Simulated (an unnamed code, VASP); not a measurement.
# TiNi: VASP beside the unnamed code

INCAR

```
SYSTEM = TiNi
ALGO = Normal
EDIFF = 1E-6
ENCUT = 520
GGA = PS
ISIF = 2
ISMEAR = 0
LASPH = .True.
LCHARG = .True.
LELF = .True.
LREAL = .False.
LVHAR = .True.
LWAVE = .False.
NBANDS = 18
NELM = 100
PREC = Accurate
SIGMA = 0.1
```

Contents of KPOINTS:

```
k-points
0
Gamma
  14 14 14
  0 0 0
```

POSCAR

```
TiNi
1.0
    3.0112878667      0.0000000000      0.0000000000
    0.0000000000      3.0112878667      0.0000000000
    0.0000000000      0.0000000000      3.0112878667
Ti Ni
1 1
Direct
    0.5000000000      0.5000000000      0.5000000000
    0.0000000000      0.0000000000      0.0000000000
```

Input for the unnamed code:

```yaml
crystal:
  lattice:
    - [3.0112878667, 0.0, 0.0]
    - [0.0, 3.0112878667, 0.0]
    - [0.0, 0.0, 3.0112878667]
  atoms:
    - { symbol: Ti, position: [0.5, 0.5, 0.5] }
    - { symbol: Ni, position: [0.0, 0.0, 0.0] }
basis:
  ecutwfc: 420
kpoints:
  mp_grid: { grid: [14, 14, 14] }
  band_path:
    path:
      - [[0.0, 0.0, 0.0], [0.0, 0.5, 0.0], [0.5, 0.5, 0.0], [0.0, 0.0, 0.0], [0.5, 0.5, 0.5], [0.0, 0.5, 0.0]]
      - [[0.5, 0.5, 0.5], [0.5, 0.5, 0.0]]
    npoints: 14
hamiltonian:
  xc: pbesol
scf:
  occupations: { method: gaussian, width: 0.1 }
  n_extra_bands: 6
output:
  forces: true
  stress: true
  eigenvalues: true
  populations: true
  dos: { projected: true, de: 0.02, nscf_kmesh: { grid: [21, 21, 21] } }
  bader: true
  write_density: true
  write_potential: true
  elf: true
  volumetric_format: npy
```

Alike in both runs: task single point; functional PBEsol; k mesh 14 × 14 × 14; occupations gaussian, width 0.1 eV; no spin polarisation.

|  | VASP | unnamed code |
| --- | --- | --- |
| version | VASP 6.6.1 | unnamed code |
| potentials or method | VASP PAW PBE potentials, release 64 (Ti_sv, Ni), cutoff 520 eV | scalar-relativistic, plane waves, PAW |
| valence electrons in the cell | 22 | 30 |

The unnamed code gave:

```
gap on the k mesh at the Fermi level (eV) : none
pressure (GPa)                            : -6.6
```

**Question.** What did VASP give for the same quantities?

**Answer.** gap on the k mesh at the Fermi level (eV): none; pressure (GPa): -6.7.

VASP's potentials were made for PBE, not for PBEsol. A gap of «none» marks a metal or a gap that the smearing closes. The functional is the same, so the differences come from potentials, cutoffs and numerics. VASP's potentials hold 22 valence electrons a cell and the unnamed code's 30, so a difference there can come from the potentials and not from the codes.

Time and hardware:

|  | VASP | unnamed code |
| --- | --- | --- |
| wall time | not given | 18 s |
| run on | 1 core | 1 thread |
| processor | Intel Xeon Platinum 8488C (Sapphire Rapids) | Arm Neoverse V2 |
| launch command | `mpirun -np 1 vasp_std > vasp.out` | `dft run input.yaml --threads 1 --pin off --max-ram 2560MiB --backend cpu --events-out ev --progress --plain --runs-dir out` |

Each time is that of a single run on a shared host, so it is rough. A run may also have computed things that aren't shown. The unnamed code was a development build. These times show the scale of the cost.
